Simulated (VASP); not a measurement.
# Mg (P6_3/mmc) in VASP: a series of runs

The runs below take Mg through relaxation of cell and atoms, single point, with PBEsol.

Everything below comes from runs of VASP 6.6.1. Logs are shortened: lines on timing, memory, paths and dates and some standing lists are left out, and cuts for length are marked.

**1. The cell of the first run**

It takes space group P6_3/mmc (No. 194, hexagonal). The conventional cell has a = 3.209 Å, b = 3.209 Å, c = 5.210 Å, α = 90.00°, β = 90.00°, γ = 120.00°. Mg (site symmetry -6m2) has 12 Mg at 3.20 to 3.21 Å within 4.2 Å.

**2. Relaxation of cell and atoms, PBEsol**

INCAR

```
PREC = Accurate ; ENCUT = 600
EDIFF = 1E-7 ; ISMEAR = 1
SIGMA = 0.1 ; LREAL = F
LASPH = T ; NELM = 120
ALGO = Normal ; ISIF = 3
LWAVE = F ; LCHARG = F
GGA = PS ; IBRION = 2
NSW = 80 ; EDIFFG = -0.03
GGA_COMPAT = F ; NELMIN = 4
```

KPOINTS

```
Automatic mesh
0
Gamma
  7 7 4
```

POSCAR

```
Mg
1.0
    3.2093000000      0.0000000000      0.0000000000
   -1.6046500000      2.7793353284      0.0000000000
    0.0000000000      0.0000000000      5.2103000000
Mg
2
Direct
    0.3333333333      0.6666666667      0.2500000000
    0.6666666667      0.3333333333      0.7500000000
```

Potentials or basis: VASP PAW PBE potentials, release 64 (Mg).

Command:

```bash
$ cat potpaw_PBE.64/Mg/POTCAR > POTCAR
$ mpirun -np 1 vasp_std > vasp.out
```

OUTCAR:

```text
PREC = Accurate
   ENCUT = 600
   EDIFF = 1E-7
   ISMEAR = 1
   LREAL = F
   LASPH = T
   NELM = 120
   ISIF = 3
   GGA = PS
   IBRION = 2
   NSW = 80
   EDIFFG = -0.03
   NELMIN = 4

 ion  position               nearest neighbor table
   1  0.333  0.667  0.250-   2 3.20   2 3.20   2 3.20   2 3.20   2 3.20   2 3.20
   2  0.667  0.333  0.750-   1 3.20   1 3.20   1 3.20   1 3.20   1 3.20   1 3.20

  LATTYP: Found a hexagonal cell.
 ALAT       =     3.2093000000
 C/A-ratio  =     1.6235004518

  Lattice vectors:

 A1 = (   3.2093000000,   0.0000000000,   0.0000000000)
 A2 = (  -1.6046500000,   2.7793353284,   0.0000000000)
 A3 = (   0.0000000000,   0.0000000000,   5.2103000000)

Analysis of symmetry for initial positions (statically):
=====================================================================
 Subroutine PRICEL returns:
 Original cell was already a primitive cell.

 Routine SETGRP: Setting up the symmetry group for a
 hexagonal supercell.

 Subroutine GETGRP returns: Found 24 space group operations
 (whereof 12 operations were pure point group operations)
 out of a pool of 24 trial point group operations.

The static configuration has the point symmetry D_3d.
 The point group associated with its full space group is D_6h.

Analysis of symmetry for dynamics (positions and initial velocities):
=====================================================================
 Subroutine PRICEL returns:
 Original cell was already a primitive cell.

 Routine SETGRP: Setting up the symmetry group for a
 hexagonal supercell.

 Subroutine GETGRP returns: Found 24 space group operations
 (whereof 12 operations were pure point group operations)
 out of a pool of 24 trial point group operations.

The dynamic configuration has the point symmetry D_3d.
 The point group associated with its full space group is D_6h.

 Subroutine INISYM returns: Found 24 space group operations
 (whereof 12 operations are pure point group operations),
 and found     1 'primitive' translations

----------------------------------------------------------------------------------------

                                     Primitive cell

  volume of cell :      46.4744

  direct lattice vectors                    reciprocal lattice vectors
     3.209300000  0.000000000  0.000000000     0.311594429  0.179899127  0.000000000
    -1.604650000  2.779335328  0.000000000     0.000000000  0.359798255  0.000000000
     0.000000000  0.000000000  5.210300000     0.000000000  0.000000000  0.191927528

  length of vectors
     3.209300000  3.209300000  5.210300000     0.359798255  0.359798255  0.191927528

  position of ions in fractional coordinates (direct lattice)
     0.333333333  0.666666667  0.250000000
     0.666666667  0.333333333  0.750000000

  ion indices of the primitive-cell ions
   primitive index   ion index
                 1           1
                 2           2

----------------------------------------------------------------------------------------

 KPOINTS: Automatic mesh

Automatic generation of k-mesh.
 Grid dimensions read from file:
 generate k-points for:    7    7    4

 Generating k-lattice:

  Cartesian coordinates                     Fractional coordinates (reciprocal lattice)
     0.044513490  0.025699875  0.000000000     0.142857143 -0.000000000  0.000000000
     0.000000000  0.051399751  0.000000000     0.000000000  0.142857143  0.000000000
     0.000000000  0.000000000  0.047981882     0.000000000  0.000000000  0.250000000

  Length of vectors
     0.051399751  0.051399751  0.047981882

  Shift w.r.t. Gamma in fractional coordinates (k-lattice)
     0.000000000  0.000000000  0.000000000

 Subroutine IBZKPT returns following result:
 ===========================================

 Found     24 irreducible k-points:

 Following reciprocal coordinates:
            Coordinates               Weight
  0.000000  0.000000  0.000000      1.000000
  0.142857  0.000000  0.000000      6.000000
  0.285714  0.000000  0.000000      6.000000
  0.428571  0.000000  0.000000      6.000000
  0.142857  0.142857  0.000000      6.000000
  0.285714  0.142857  0.000000     12.000000
[... 16 lines left out ...]
  0.428571  0.142857  0.500000      6.000000
  0.285714  0.285714  0.500000      6.000000
   k-points           NKPTS =     24   k-points in BZ     NKDIM =     24   number of bands    NBANDS=      6
   number of dos      NEDOS =    301   number of ions     NIONS =      2
   total plane-waves  NPLWV =  32928
   dimension x,y,z NGX =    28 NGY =   28 NGZ =   42
   dimension x,y,z NGXF=    56 NGYF=   56 NGZF=   84
   ions per type =               2
   NGX,Y,Z   is equivalent  to a cutoff of  14.50, 14.50, 13.40 a.u.
   NGXF,Y,Z  is equivalent  to a cutoff of  29.01, 29.01, 26.80 a.u.
 SYSTEM =  unknown system
   PREC   = accura    normal or accurate (medium, high low for compatibility)
   ISTART =      0    job   : 0-new  1-cont  2-samecut
   ICHARG =      2    charge: 1-file 2-atom 10-const
   ISPIN  =      1    spin polarized calculation?
   LNONCOLLINEAR =      F non collinear calculations
   LSORBIT =      F    spin-orbit coupling
   LASPH  =      T    aspherical Exc in radial PAW
   ENCUT  =  600.0 eV  44.10 Ry    6.64 a.u.   6.41  6.41 10.41*2*pi/ulx,y,z
   NELM   =    120;   NELMIN=  4; NELMDL= -5     # of ELM steps
   EDIFF  = 0.1E-06   stopping-criterion for ELM
   LREAL  =      F    real-space projection
   EDIFFG = -.3E-01   stopping-criterion for IOM
   NSW    =     80    number of steps for IOM
   IBRION =      2    ionic relax: 0-MD 1-quasi-New 2-CG
   NFREE  =      1    steps in history (QN), initial steepest desc. (CG)
   ISIF   =      3    stress and relaxation
   ISYM   =      2    0-nonsym 1-usesym 2-fastsym
   POTIM  = 0.5000    time-step for ionic-motion
   TEBEG  =    0.0;   TEEND  =   0.0 temperature during run
   PSTRESS=    0.0 pullay stress
   NELECT =       4.0000    total number of electrons
   NUPDOWN=      -1.0000    fix difference up-down
   EMIN   =  10.00;   EMAX   =-10.00  energy-range for DOS
   EFERMI =   0.00;   METHOD = LEGACY
   ISMEAR =     1;   SIGMA  =   0.10  broadening in eV -4-tet -1-fermi 0-gaus
   EFERMI_NEDOS =   21; number of points for ismear=-14 and -15
   IALGO  =     38    algorithm
   IMIX   =      4    mixing-type and parameters
     AMIX     =   0.40;   BMIX     =  1.00
     AMIX_MAG =   1.60;   BMIX_MAG =  1.00
  volume/ion in A,a.u.               =      23.24       156.81
  Fermi-wavevector in a.u.,A,eV,Ry     =   0.722809  1.365911  7.108401  0.522453
  Thomas-Fermi vector in A             =   1.812866
   LORBIT       =      0    0 simple, 1 ext, 2 COOP (PROOUT), +10 PAW based schemes
   GGA     = PS    functional components
   LHFCALC =     F    Hartree Fock is set to
   AEXX    =    0.0000 exact exchange contribution
   IVDW    =     0    specifies the selected vdW correction
   LEPSILON=     F    determine dielectric tensor
   LRPA    =     F    only Hartree local field effects (RPA)
 conjugate gradient relaxation of ions
 non-spin polarized calculation
 Methfessel and Paxton  Order N= 1 SIGMA  =   0.10
  energy-cutoff  :      600.00
  volume of cell :       46.47
 maximum number of plane-waves:      1565
 NGX is ok and might be reduce to    28

--------------------------------------- Ionic step        1  -------------------------------------------

 number of electron       4.0000000 magnetization

 Free energy of the ion-electron system (eV)
  ---------------------------------------------------
  ext. energy  EPLUGINS =         0.00000000
  ---------------------------------------------------
  free energy    TOTEN  =        -3.46292337 eV

  energy without entropy =       -3.46236168  energy(sigma->0) =       -3.46273614

------------------------ aborting loop because EDIFF is reached ----------------------------------------

  FORCE on cell =-STRESS in cart. coord.  units (eV):
  Direction    XX          YY          ZZ          XY          YZ          ZX
  --------------------------------------------------------------------------------------
  -------------------------------------------------------------------------------------
  Total       -0.5839822     -0.5839822      0.3099649     -0.0000000      0.0000000     -0.0000000
  in kB      -20.1324284    -20.1324284     10.6858502     -0.0000000      0.0000000     -0.0000000
  external PRESSURE =      -9.8596688 kB  Pullay stress =       0.0000000 kB
[... 89 lines left out ...]
  FREE ENERGIE OF THE ION-ELECTRON SYSTEM (eV)
  ---------------------------------------------------
  free  energy   TOTEN  =        -3.4755856520 eV

  energy  without entropy=       -3.4743089806  energy(sigma->0) =       -3.47516009

[... ionic steps 4 to 7 ...]

--------------------------------------- Ionic step        8  -------------------------------------------

 number of electron       4.0000000 magnetization

------------------------ aborting loop because EDIFF is reached ----------------------------------------

  FORCE on cell =-STRESS in cart. coord.  units (eV):
  Direction    XX          YY          ZZ          XY          YZ          ZX
  --------------------------------------------------------------------------------------
  -------------------------------------------------------------------------------------
  Total        0.0721403      0.0721403      0.0085243      0.0000000      0.0000000      0.0000000
  in kB        2.5611333      2.5611333      0.3026323      0.0000000      0.0000000      0.0000000
  external PRESSURE =       1.8082997 kB  Pullay stress =       0.0000000 kB
[... 57 lines left out ...]
  energy  without entropy=       -3.4789438386  energy(sigma->0) =       -3.47895202

--------------------------------------- Ionic step       10  -------------------------------------------

 number of electron       4.0000000 magnetization

 Free energy of the ion-electron system (eV)
  ---------------------------------------------------
  ext. energy  EPLUGINS =         0.00000000
  ---------------------------------------------------
  free energy    TOTEN  =        -3.47909788 eV

  energy without entropy =       -3.47916247  energy(sigma->0) =       -3.47911941

 E-fermi :   2.6636     XC(G=0):  -8.5730

 val. band max:        2.6088959782   @ k =   0.4286   0.1429   0.5000
 cond. band min:       2.7441608085   @ k =   0.4286   0.0000   0.2500
 fundamental gap:      0.1352648303
 Fermi energy:         2.6635963400

 k-point     1 :       0.0000    0.0000    0.0000
  band No.  band energies     occupation
      1      -4.3262      2.00000
      2       0.6938      2.00000
      3       0.9421      2.00000
      4      14.0201      0.00000
      5      14.2207      0.00000
      6      14.2207      0.00000

 k-point     2 :       0.1429    0.0000    0.0000
  band No.  band energies     occupation
      1      -3.9073      2.00000
      2       1.0786      2.00000
      3       1.3497      2.00000
      4      10.0041      0.00000
      5      12.2866      0.00000
      6      12.7973      0.00000
[... 225 lines left out ...]
  FREE ENERGIE OF THE ION-ELECTRON SYSTEM (eV)
  ---------------------------------------------------
  free  energy   TOTEN  =        -3.4790978771 eV

  energy  without entropy=       -3.4791624695  energy(sigma->0) =       -3.47911941

 reached required accuracy - stopping structural energy minimisation
```

Wall time 98 s (1 thread of Intel Xeon 8481C, shared host); peak memory 0.18 GiB.

Results:

```
Free energy                           : -3.4791 eV
Relaxed volume                        : 22.66 Å³/atom
Relaxed cell                          : a = 3.127 Å, b = 3.127 Å, c = 5.351 Å, α = 90.00°, β = 90.00°, γ = 120.00°
Space group after relaxing (to 0.1 Å) : P6_3/mmc (No. 194)
Energy gained by relaxing             : 8.1 meV/atom
Ionic steps                           : 10
Pressure after relaxing               : 0.0 GPa
Band gap on the k mesh                : zero (bands 2 and 3 overlap by 2.42 eV)
```

The path:
```csv
step,energy change (eV),largest force (eV/Å),pressure (GPa),volume (Å³)
1,0.0000,0.0000,-0.99,46.47
2,-0.0117,0.0000,-0.25,45.51
3,-0.0127,0.0000,-0.01,45.24
4,-0.0136,0.0000,0.51,44.69
5,-0.0136,0.0000,0.72,44.48
6,-0.0137,0.0000,0.60,44.60
7,-0.0160,0.0000,0.22,45.07
8,-0.0160,0.0000,0.18,45.13
9,-0.0160,0.0000,0.17,45.14
10,-0.0162,0.0000,0.01,45.33
```

Final structure:
```yaml
crystal:
  lattice:
    - [3.12746, 0.00000, 0.00000]
    - [-1.56373, 2.70846, 0.00000]
    - [0.00000, 0.00000, 5.35112]
  atoms:
    - { symbol: Mg, position: [0.33333, 0.66667, 0.25000] }
    - { symbol: Mg, position: [0.66667, 0.33333, 0.75000] }
```

Levels at points of the mesh, in eV from the Fermi level:
```csv
k point,band 1,band 2,band 3,band 4,band 5,band 6
"(0.00, 0.00, 0.00)",-6.99,-1.97,-1.72,11.36,11.56,11.56
"(0.00, 0.00, 0.50)",-5.68,-5.68,4.28,4.28,12.25,12.25
```

Caveat: the PAW data sets were made with another functional, which shifts forces and pressure a little.

**3. Single point, PBEsol**

This run uses another cell than the first one, of 22.70 Å³/atom.

INCAR

```
PREC = Accurate
ENCUT = 600
EDIFF = 1E-6
ISMEAR = 1
SIGMA = 0.1
LREAL = F
LASPH = T
NELM = 120
ALGO = Normal
ISIF = 2
LWAVE = F
LCHARG = F
GGA = PS
NBANDS = 9
GGA_COMPAT = F
```

KPOINTS

```
regular mesh
0
Gamma
  7 7 4
```

POSCAR

```
Mg
1.0
    3.1272662764      0.0000000000      0.0000000000
   -1.5636331382      2.7082920397      0.0000000000
    0.0000000000      0.0000000000      5.3597710755
Mg
2
Direct
    0.3333333333      0.6666666667      0.2500000000
    0.6666666667      0.3333333333      0.7500000000
```

Potentials or basis: VASP PAW PBE potentials, release 64 (Mg).

Command:

```bash
$ cat potpaw_PBE.64/Mg/POTCAR > POTCAR
$ mpirun -np 1 vasp_std > vasp.out
```

OUTCAR:

```text
PREC = Accurate
   ENCUT = 600
   EDIFF = 1E-6
   ISMEAR = 1
   LREAL = F
   LASPH = T
   NELM = 120
   ISIF = 2
   GGA = PS

 ion  position               nearest neighbor table
   1  0.333  0.667  0.250-   2 3.23   2 3.23   2 3.23   2 3.23   2 3.23   2 3.23
   2  0.667  0.333  0.750-   1 3.23   1 3.23   1 3.23   1 3.23   1 3.23   1 3.23

  LATTYP: Found a hexagonal cell.
 ALAT       =     3.1272662764
 C/A-ratio  =     1.7138838211

  Lattice vectors:
[... 474 lines left out ...]
      9      14.0384      0.00000

------------------------ aborting loop because EDIFF is reached ----------------------------------------

  FORCE on cell =-STRESS in cart. coord.  units (eV):
  Direction    XX          YY          ZZ          XY          YZ          ZX
  --------------------------------------------------------------------------------------
  -------------------------------------------------------------------------------------
  Total        0.0007741      0.0007741     -0.0397708     -0.0000000      0.0000000      0.0000000
  in kB        0.0273200      0.0273200     -1.4036798     -0.0000000      0.0000000      0.0000000
  external PRESSURE =      -0.4496799 kB  Pullay stress =       0.0000000 kB

 VOLUME and BASIS-vectors are now :
 -----------------------------------------------------------------------------
  energy-cutoff  :      600.00
  volume of cell :       45.39
      direct lattice vectors                 reciprocal lattice vectors
     3.127266276  0.000000000  0.000000000     0.319768101  0.184618199  0.000000000
    -1.563633138  2.708292040  0.000000000     0.000000000  0.369236399  0.000000000
     0.000000000  0.000000000  5.359771076     0.000000000  0.000000000  0.186575133

 POSITION                                       TOTAL-FORCE (eV/Angst)
 -----------------------------------------------------------------------------------
     -0.00000      1.80553      1.33994        -0.000000      0.000000      0.000000
      1.56363      0.90276      4.01983         0.000000     -0.000000      0.000000
 -----------------------------------------------------------------------------------
    total drift:                                0.000000     -0.000000      0.000000

  FREE ENERGIE OF THE ION-ELECTRON SYSTEM (eV)
  ---------------------------------------------------
  free  energy   TOTEN  =        -3.4790605113 eV

  energy  without entropy=       -3.4790675676  energy(sigma->0) =       -3.47906286
```

OSZICAR:

```text
N       E                     dE             d eps       ncg     rms          rms(c)
DAV:   1    -0.338094498219E+00   -0.33809E+00   -0.15050E+03   432   0.361E+02
DAV:   2    -0.346325196811E+01   -0.31252E+01   -0.28260E+01   591   0.276E+01
DAV:   3    -0.349800464540E+01   -0.34753E-01   -0.34604E-01   552   0.282E+00
DAV:   4    -0.349813401631E+01   -0.12937E-03   -0.12937E-03   560   0.167E-01
DAV:   5    -0.349813466002E+01   -0.64372E-06   -0.64382E-06   543   0.112E-02    0.932E-01
DAV:   6    -0.348808614129E+01    0.10049E-01   -0.60728E-04   506   0.157E-01    0.594E-01
DAV:   7    -0.347905636923E+01    0.90298E-02   -0.24379E-03   468   0.287E-01    0.302E-02
DAV:   8    -0.347906061707E+01   -0.42478E-05   -0.19221E-05   602   0.269E-02    0.592E-03
DAV:   9    -0.347906051133E+01    0.10575E-06   -0.77708E-07   459   0.387E-03
   1 F= -.34790605E+01 E0= -.34790629E+01  d E =0.705631E-05
```

stdout:

```text
POSCAR found type information on POSCAR Mg
 POSCAR found :  1 types and       2 ions
 scaLAPACK will be used
 -----------------------------------------------------------------------------
|                                                                             |
|                                                                             |
|     You enforced a specific xc type in the INCAR file but a different       |
|     I HOPE YOU KNOW WHAT YOU ARE DOING!                                     |
|                                                                             |
 -----------------------------------------------------------------------------

 LDA part: xc-table for (Slater+PW92), standard interpolation
 POSCAR, INCAR and KPOINTS ok, starting setup
 FFT: planning ... GRIDC
 FFT: planning ... GRID_SOFT
 FFT: planning ... GRID
 WAVECAR not read
 entering main loop
```

It took 7.3 s on 1 thread of Intel Xeon 8481C, shared host; peak memory 0.18 GiB.

What came out:

```
Free energy            : -3.4791 eV
Pressure               : 0.0 GPa
Band gap on the k mesh : zero (bands 2 and 3 overlap by 2.43 eV)
```

Levels at points of the mesh, in eV from the Fermi level:
| k point | band 1 | band 2 | band 3 | band 4 | band 5 |
| --- | --- | --- | --- | --- | --- |
| (0.00, 0.00, 0.00) | -6.99 | -1.98 | -1.74 | 11.32 | 11.56 |
| (0.00, 0.00, 0.50) | -5.68 | -5.68 | 4.25 | 4.25 | 12.25 |

Caveat: the PAW data sets were made with another functional, which shifts forces and pressure a little.

The gap in the log of VASP goes by the Fermi energy; the results here count the filled bands.